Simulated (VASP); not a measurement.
A run of VASP 6.6.1 is set up as follows.

INCAR

```
PREC = Accurate
ENCUT = 520
EDIFF = 1E-8
ISMEAR = -1
SIGMA = 0.08
LREAL = False
LASPH = True
NELM = 100
ALGO = Normal
ISIF = 2
LWAVE = False
LCHARG = False
GGA = CA
LEFG = True
NBANDS = 20
```

KPOINTS

```
Automatic mesh
0
Gamma
  12 12 10
```

POSCAR

```
Ga
1.0
    1.4906500000     -4.0795000000      0.0261500000
    1.4093500000      4.0505000000     -0.0551500000
   -0.0317000000     -0.0317000000      3.1700000000
Ga
2
Direct
    0.8670000000      0.1330000000      0.2500000000
    0.1330000000      0.8670000000      0.7500000000
```

Potentials or basis: VASP PAW LDA potentials, release 64 (Ga_d).

Run with:

```bash
$ cat potpaw_LDA.64/Ga_d/POTCAR > POTCAR
$ mpirun -np 1 vasp_std > vasp.out
```

Question: Predict the largest force.

Answer: 0.183 eV/Å.

Question: Estimate the pressure.

Answer: -3.7 GPa.

Electric field gradients, principal values (V/Å²):
```tsv
atom	least	middle	greatest (by size)
1 Ga	10.359	17.500	-27.859
2 Ga	10.359	17.500	-27.859
```

Caveat: the cell differs from its parent crystal (equal xy, yz and zx shear strains of -2 %); the cell stands under tension; without QUAD_EFG the Cq values of the log hold for a quadrupole moment of 1 mb, not for the nuclei.

Run time: the VASP run behind this (2 atoms in its input) took 11 min of wall time on one MPI rank of AMD EPYC (Zen 3). The host was shared with other jobs.
